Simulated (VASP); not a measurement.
# SiNi (Pnma) in VASP: single point with PBE

Aim: the single point of SiNi with PBE.

All numbers are computed with VASP 6.6.1; they aren't measurements. Logs are shortened: lines on timing, memory, paths and dates and some standing lists are left out, and cuts for length are marked.

## (1) The cell of the first run

Symmetry: Pnma, No. 62, orthorhombic system. The conventional cell has a = 5.139 Å, b = 3.397 Å, c = 5.599 Å, α = 90.00°, β = 90.00°, γ = 90.00°. Within 3.0 Å of Si (site symmetry m) lie 6 Ni at 2.29 to 2.41 Å and 2 Si at 2.68 Å. Ni (site symmetry m) has 6 Si at 2.29 to 2.41 Å and 4 Ni at 2.66 to 2.71 Å within 3.0 Å.

## (2) Single point, PBE

File INCAR:

```
PREC = Accurate ; ENCUT = 600
EDIFF = 1E-6 ; ISMEAR = 1
SIGMA = 0.1 ; LREAL = F
LASPH = T ; NELM = 120
ALGO = Normal ; ISIF = 2
LWAVE = F ; LCHARG = F
GGA = PE ; NBANDS = 38
GGA_COMPAT = F
```

File KPOINTS:

```
regular mesh
0
Gamma
  8 12 7
```

File POSCAR:

```
SiNi
1.0
    5.1386539929      0.0000000000      0.0000000000
    0.0000000000      3.3969072305      0.0000000000
    0.0000000000      0.0000000000      5.5991715623
Si Ni
4 4
Direct
    0.8209254980      0.7500000000      0.5858073114
    0.1790745020      0.2500000000      0.4141926886
    0.3209254980      0.7500000000      0.9141926886
    0.6790745020      0.2500000000      0.0858073114
    0.5084340059      0.2500000000      0.6885578953
    0.4915659941      0.7500000000      0.3114421047
    0.0084340059      0.2500000000      0.8114421047
    0.9915659941      0.7500000000      0.1885578953
```

Potentials or basis: VASP PAW PBE potentials, release 64 (Si, Ni).

Command:

```
> cat potpaw_PBE.64/Si/POTCAR potpaw_PBE.64/Ni/POTCAR > POTCAR
> mpirun -np 1 vasp_std > vasp.out
```

OUTCAR:

```text
PREC = Accurate
   ENCUT = 600
   EDIFF = 1E-6
   ISMEAR = 1
   LREAL = F
   LASPH = T
   NELM = 120
   ISIF = 2
   GGA = PE

 ion  position               nearest neighbor table
   1  0.821  0.750  0.586-   6 2.29   7 2.33   7 2.33   8 2.39   5 2.41   5 2.41   2 2.68   2 2.68

   2  0.179  0.250  0.414-   5 2.29   8 2.33   8 2.33   7 2.39   6 2.41   6 2.41   1 2.68   1 2.68

   3  0.321  0.750  0.914-   8 2.29   5 2.33   5 2.33   6 2.39   7 2.41   7 2.41   4 2.68   4 2.68

   4  0.679  0.250  0.086-   7 2.29   6 2.33   6 2.33   5 2.39   8 2.41   8 2.41   3 2.68   3 2.68

   5  0.508  0.250  0.689-   2 2.29   3 2.33   3 2.33   4 2.39   1 2.41   1 2.41   7 2.66   7 2.66
                             6 2.71   6 2.71
   6  0.492  0.750  0.311-   1 2.29   4 2.33   4 2.33   3 2.39   2 2.41   2 2.41   8 2.66   8 2.66
                             5 2.71   5 2.71
   7  0.008  0.250  0.811-   4 2.29   1 2.33   1 2.33   2 2.39   3 2.41   3 2.41   5 2.66   5 2.66
                             8 2.71   8 2.71
   8  0.992  0.750  0.189-   3 2.29   2 2.33   2 2.33   1 2.39   4 2.41   4 2.41   6 2.66   6 2.66
                             7 2.71   7 2.71

  LATTYP: Found a simple orthorhombic cell.
 ALAT       =     3.3969072305
 B/A-ratio  =     1.5127448718
 C/A-ratio  =     1.6483145351

  Lattice vectors:

 A1 = (   0.0000000000,  -3.3969072305,   0.0000000000)
 A2 = (   5.1386539929,   0.0000000000,   0.0000000000)
 A3 = (   0.0000000000,   0.0000000000,   5.5991715623)

Analysis of symmetry for initial positions (statically):
=====================================================================
 Subroutine PRICEL returns:
 Original cell was already a primitive cell.

 Routine SETGRP: Setting up the symmetry group for a
 simple orthorhombic supercell.

 Subroutine GETGRP returns: Found  8 space group operations
 (whereof  2 operations were pure point group operations)
 out of a pool of  8 trial point group operations.

The static configuration has the point symmetry S_2 .
 The point group associated with its full space group is D_2h.

Analysis of symmetry for dynamics (positions and initial velocities):
=====================================================================
 Subroutine PRICEL returns:
 Original cell was already a primitive cell.

 Routine SETGRP: Setting up the symmetry group for a
 simple orthorhombic supercell.

 Subroutine GETGRP returns: Found  8 space group operations
 (whereof  2 operations were pure point group operations)
 out of a pool of  8 trial point group operations.

The dynamic configuration has the point symmetry S_2 .
 The point group associated with its full space group is D_2h.

 Subroutine INISYM returns: Found  8 space group operations
 (whereof  2 operations are pure point group operations),
 and found     1 'primitive' translations

----------------------------------------------------------------------------------------

                                     Primitive cell

  volume of cell :      97.7365

  direct lattice vectors                    reciprocal lattice vectors
     5.138653993  0.000000000  0.000000000     0.194603490  0.000000000  0.000000000
     0.000000000  3.396907231  0.000000000     0.000000000  0.294385431  0.000000000
     0.000000000  0.000000000  5.599171562     0.000000000  0.000000000  0.178597849

  length of vectors
     5.138653993  3.396907231  5.599171562     0.194603490  0.294385431  0.178597849

  position of ions in fractional coordinates (direct lattice)
     0.820925498  0.750000000  0.585807311
     0.179074502  0.250000000  0.414192689
     0.320925498  0.750000000  0.914192689
     0.679074502  0.250000000  0.085807311
     0.508434006  0.250000000  0.688557895
     0.491565994  0.750000000  0.311442105
     0.008434006  0.250000000  0.811442105
     0.991565994  0.750000000  0.188557895

  ion indices of the primitive-cell ions
   primitive index   ion index
                 1           1
                 2           2
                 3           3
                 4           4
                 5           5
                 6           6
                 7           7
                 8           8

----------------------------------------------------------------------------------------

 KPOINTS: regular mesh

Automatic generation of k-mesh.
 Grid dimensions read from file:
 generate k-points for:    8   12    7

 Generating k-lattice:

  Cartesian coordinates                     Fractional coordinates (reciprocal lattice)
     0.024325436  0.000000000  0.000000000     0.125000000  0.000000000  0.000000000
     0.000000000  0.024532119  0.000000000     0.000000000  0.083333333  0.000000000
     0.000000000  0.000000000  0.025513978     0.000000000  0.000000000  0.142857143

  Length of vectors
     0.024325436  0.024532119  0.025513978

  Shift w.r.t. Gamma in fractional coordinates (k-lattice)
     0.000000000  0.000000000  0.000000000

 Subroutine IBZKPT returns following result:
 ===========================================

 Found    140 irreducible k-points:

 Following reciprocal coordinates:
            Coordinates               Weight
  0.000000  0.000000  0.000000      1.000000
  0.125000  0.000000  0.000000      2.000000
  0.250000  0.000000  0.000000      2.000000
  0.375000  0.000000  0.000000      2.000000
  0.500000  0.000000  0.000000      1.000000
  0.000000  0.083333  0.000000      2.000000
[... 16 lines left out ...]
  0.250000  0.333333  0.000000      4.000000
  0.375000  0.333333  0.000000      4.000000
 [... further k-points ...]
   k-points           NKPTS =    140   k-points in BZ     NKDIM =    140   number of bands    NBANDS=     38
   number of dos      NEDOS =    301   number of ions     NIONS =      8
   total plane-waves  NPLWV =  56448
   dimension x,y,z NGX =    42 NGY =   28 NGZ =   48
   dimension x,y,z NGXF=    84 NGYF=   56 NGZF=   96
   ions per type =               4   4
   NGX,Y,Z   is equivalent  to a cutoff of  13.59, 13.70, 14.25 a.u.
   NGXF,Y,Z  is equivalent  to a cutoff of  27.18, 27.41, 28.50 a.u.
 SYSTEM =  unknown system
   PREC   = accura    normal or accurate (medium, high low for compatibility)
   ISTART =      0    job   : 0-new  1-cont  2-samecut
   ICHARG =      2    charge: 1-file 2-atom 10-const
   ISPIN  =      1    spin polarized calculation?
   LNONCOLLINEAR =      F non collinear calculations
   LSORBIT =      F    spin-orbit coupling
   LASPH  =      T    aspherical Exc in radial PAW
   ENCUT  =  600.0 eV  44.10 Ry    6.64 a.u.  10.26  6.78 11.18*2*pi/ulx,y,z
   NELM   =    120;   NELMIN=  2; NELMDL= -5     # of ELM steps
   EDIFF  = 0.1E-05   stopping-criterion for ELM
   LREAL  =      F    real-space projection
   EDIFFG = 0.1E-04   stopping-criterion for IOM
   NSW    =      0    number of steps for IOM
   IBRION =     -1    ionic relax: 0-MD 1-quasi-New 2-CG
   NFREE  =      0    steps in history (QN), initial steepest desc. (CG)
   ISIF   =      2    stress and relaxation
   ISYM   =      2    0-nonsym 1-usesym 2-fastsym
   POTIM  = 0.5000    time-step for ionic-motion
   TEBEG  =    0.0;   TEEND  =   0.0 temperature during run
   PSTRESS=    0.0 pullay stress
   NELECT =      56.0000    total number of electrons
   NUPDOWN=      -1.0000    fix difference up-down
   EMIN   =  10.00;   EMAX   =-10.00  energy-range for DOS
   EFERMI =   0.00;   METHOD = LEGACY
   ISMEAR =     1;   SIGMA  =   0.10  broadening in eV -4-tet -1-fermi 0-gaus
   EFERMI_NEDOS =   21; number of points for ismear=-14 and -15
   IALGO  =     38    algorithm
   IMIX   =      4    mixing-type and parameters
     AMIX     =   0.40;   BMIX     =  1.00
     AMIX_MAG =   1.60;   BMIX_MAG =  1.00
  volume/ion in A,a.u.               =      12.22        82.44
  Fermi-wavevector in a.u.,A,eV,Ry     =   1.359728  2.569512 25.155254  1.848859
  Thomas-Fermi vector in A             =   2.486451
   LORBIT       =      0    0 simple, 1 ext, 2 COOP (PROOUT), +10 PAW based schemes
   GGA     = PE    functional components
   LHFCALC =     F    Hartree Fock is set to
   AEXX    =    0.0000 exact exchange contribution
   IVDW    =     0    specifies the selected vdW correction
   LEPSILON=     F    determine dielectric tensor
   LRPA    =     F    only Hartree local field effects (RPA)
 non-spin polarized calculation
 Methfessel and Paxton  Order N= 1 SIGMA  =   0.10
  energy-cutoff  :      600.00
  volume of cell :       97.74
 maximum number of plane-waves:      3300
 NGX is ok and might be reduce to    42

 number of electron      56.0000008 magnetization

 Free energy of the ion-electron system (eV)
  ---------------------------------------------------
  ext. energy  EPLUGINS =         0.00000000
  ---------------------------------------------------
  free energy    TOTEN  =       -47.59473393 eV

  energy without entropy =      -47.59498258  energy(sigma->0) =      -47.59481681

 E-fermi :  10.3390     XC(G=0): -12.1694

 val. band max:       10.3374321457   @ k =   0.2500   0.5000   0.0000
 cond. band min:      10.3549362365   @ k =   0.2500   0.2500   0.4286
 fundamental gap:      0.0175040909
 Fermi energy:        10.3389855681

 k-point     1 :       0.0000    0.0000    0.0000
  band No.  band energies     occupation
      1      -2.6104      2.00000
      2       0.7756      2.00000
      3       1.9800      2.00000
      4       2.6004      2.00000
      5       3.8742      2.00000
      6       4.3574      2.00000
[... 30 lines left out ...]
     37      16.4961      0.00000
     38      16.8941      0.00000

 k-point     2 :       0.1250    0.0000    0.0000
  band No.  band energies     occupation
      1      -2.5258      2.00000
      2       0.6028      2.00000
      3       2.0386      2.00000
      4       2.2873      2.00000
      5       4.2386      2.00000
      6       4.4354      2.00000
[... 30 lines left out ...]
     37      16.5124      0.00000
     38      16.6096      0.00000
[... 859 lines left out ...]
     37      16.0650      0.00000
     38      17.4949      0.00000

 k-point    24 :       0.3750    0.3333    0.0000
  band No.  band energies     occupation
      1      -0.5289      2.00000
      2       0.5879      2.00000
      3       2.4942      2.00000
      4       2.7195      2.00000
      5       4.4906      2.00000
      6       4.6413      2.00000
[... 30 lines left out ...]
     37      16.1162      0.00000
     38      17.0335      0.00000

 [... further k-points ...]

------------------------ aborting loop because EDIFF is reached ----------------------------------------

  FORCE on cell =-STRESS in cart. coord.  units (eV):
  Direction    XX          YY          ZZ          XY          YZ          ZX
  --------------------------------------------------------------------------------------
  -------------------------------------------------------------------------------------
  Total       -0.0104350     -0.0587137     -0.0264175     -0.0000000      0.0000000      0.0000000
  in kB       -0.1710587     -0.9624839     -0.4330575     -0.0000000      0.0000000      0.0000000
  external PRESSURE =      -0.5222000 kB  Pullay stress =       0.0000000 kB

 VOLUME and BASIS-vectors are now :
 -----------------------------------------------------------------------------
  energy-cutoff  :      600.00
  volume of cell :       97.74
      direct lattice vectors                 reciprocal lattice vectors
     5.138653993  0.000000000  0.000000000     0.194603490  0.000000000  0.000000000
     0.000000000  3.396907231  0.000000000     0.000000000  0.294385431  0.000000000
     0.000000000  0.000000000  5.599171562     0.000000000  0.000000000  0.178597849

 POSITION                                       TOTAL-FORCE (eV/Angst)
 -----------------------------------------------------------------------------------
      4.21845      2.54768      3.28004         0.001016      0.000000      0.001568
      0.92020      0.84923      2.31914        -0.001016      0.000000     -0.001568
      1.64913      2.54768      5.11872         0.001016     -0.000000     -0.001568
      3.48953      0.84923      0.48045        -0.001016      0.000000      0.001568
      2.61267      0.84923      3.85535         0.011933      0.000000     -0.000608
      2.52599      2.54768      1.74382        -0.011933      0.000000      0.000608
      0.04334      0.84923      4.54340         0.011933      0.000000      0.000608
      5.09531      2.54768      1.05577        -0.011933     -0.000000     -0.000608
 -----------------------------------------------------------------------------------
    total drift:                                0.000000      0.000000      0.000000

  FREE ENERGIE OF THE ION-ELECTRON SYSTEM (eV)
  ---------------------------------------------------
  free  energy   TOTEN  =       -47.5947339278 eV

  energy  without entropy=      -47.5949825787  energy(sigma->0) =      -47.59481681
```

Wall time 12 min (1 thread of Intel Xeon 8259CL, shared host); peak memory 0.57 GiB.

What came out:

* Free energy: -47.5947 eV
* Pressure: -0.1 GPa
* Largest force: 0.012 eV/Å
* Band gap on the k mesh: zero (bands 28 and 29 overlap by 1.82 eV)

Forces on the atoms (eV/Å):
```
Si   0.001  0.000  0.002
Si  -0.001  0.000 -0.002
Si   0.001  0.000 -0.002
Si  -0.001  0.000  0.002
Ni   0.012  0.000 -0.001
Ni  -0.012  0.000  0.001
Ni   0.012  0.000  0.001
Ni  -0.012  0.000 -0.001
```

Levels at points of the mesh, in eV from the Fermi level:
```
           k point  band 24  band 25  band 26  band 27  band 28  band 29  band 30  band 31  band 32  band 33
(0.00, 0.00, 0.00)    -1.97    -1.81    -1.28    -1.16    -0.95     0.62     1.23     3.23     3.68     3.90
(0.50, 0.00, 0.00)    -2.02    -1.86    -1.86     0.96     0.96     1.04     1.04     3.51     3.51     4.52
(0.00, 0.50, 0.00)    -2.15    -1.93    -1.93    -1.42    -1.42    -0.63    -0.63     1.95     1.95     2.45
(0.50, 0.50, 0.00)    -2.10    -1.71    -1.71    -1.71    -1.71     0.40     0.40     0.40     0.40     4.23
```

Spin polarisation is off, so any magnetic state and its effect on volume and gap are missing.
